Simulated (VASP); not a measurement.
Wanted: the native input for a VASP 6.6.1 run.

| Property | Result |
| --- | --- |
| Task | single point |
| Functional | PBE |
| Potentials or basis | VASP PAW PBE potentials, release 64 (Sm, O) |
| Cutoff | 520 eV |
| k mesh | 6 × 6 × 6 |
| Occupations | gaussian, width 0.1 eV |
| Spin | no spin polarisation |
| Dipole correction | no |
| Further INCAR settings | ALGO = Normal; EDIFF = 1e-07; NBANDS = 25 |

The structure of SmO3 lies in POSCAR:

```
SmO3
1.0
   -2.3413207377      2.3413207377      2.3413207377
    2.3413207377     -2.3413207377      2.3413207377
    2.3413207377      2.3413207377     -2.3413207377
Sm O
1 3
Direct
    0.0000000000      0.0000000000      0.0000000000
    0.0000000000      0.5000000000      0.5000000000
    0.5000000000      0.0000000000      0.5000000000
    0.5000000000      0.5000000000      0.0000000000
```

These files were run (other wordings do the same):

INCAR

```
SYSTEM = SmO3
ALGO     = Normal         ! electronic algorithm
EDIFF    = 1E-7           ! SCF threshold, eV
ENCUT    = 520            ! plane-wave cutoff, eV
GGA      = PE             ! functional
ISIF     = 2              ! what is computed and relaxed
ISMEAR   = 0              ! smearing method
LASPH    = .TRUE.         ! aspherical terms in the spheres
LCHARG   = .FALSE.        ! write CHGCAR
LREAL    = .FALSE.        ! projectors in reciprocal space
LWAVE    = .FALSE.        ! write WAVECAR
NBANDS   = 25             ! bands
NELM     = 100            ! most SCF steps
PREC     = Accurate       ! precision mode
SIGMA    = 0.1            ! smearing width, eV
```

KPOINTS

```
k-points
0
G
  6 6 6
  0 0 0
```

Potentials or basis: VASP PAW PBE potentials, release 64 (Sm, O).

Command:

```bash
$ cat potpaw_PBE.64/Sm/POTCAR potpaw_PBE.64/O/POTCAR > POTCAR
$ mpirun -np 1 vasp_std > vasp.out
```

Results of the run:

```yaml
Pressure: -7.6 GPa
Band_gap_on_the_k_mesh: zero (band 17 reaches 2.81 eV, above the bottom of band 18 at 2.35 eV)
```

Caveat: spin-orbit coupling is left out, which moves the levels of the heavy elements; the run has no spin polarisation; without U or exact exchange the f levels are misplaced, which can close gaps and shift moments and volumes.

Run time: 110 s on 1 thread of Intel(R) Xeon(R) Platinum 8259CL CPU @ 2.50GHz (Skylake/Cascade Lake), with other jobs on the host, peak memory 0.18 GiB.
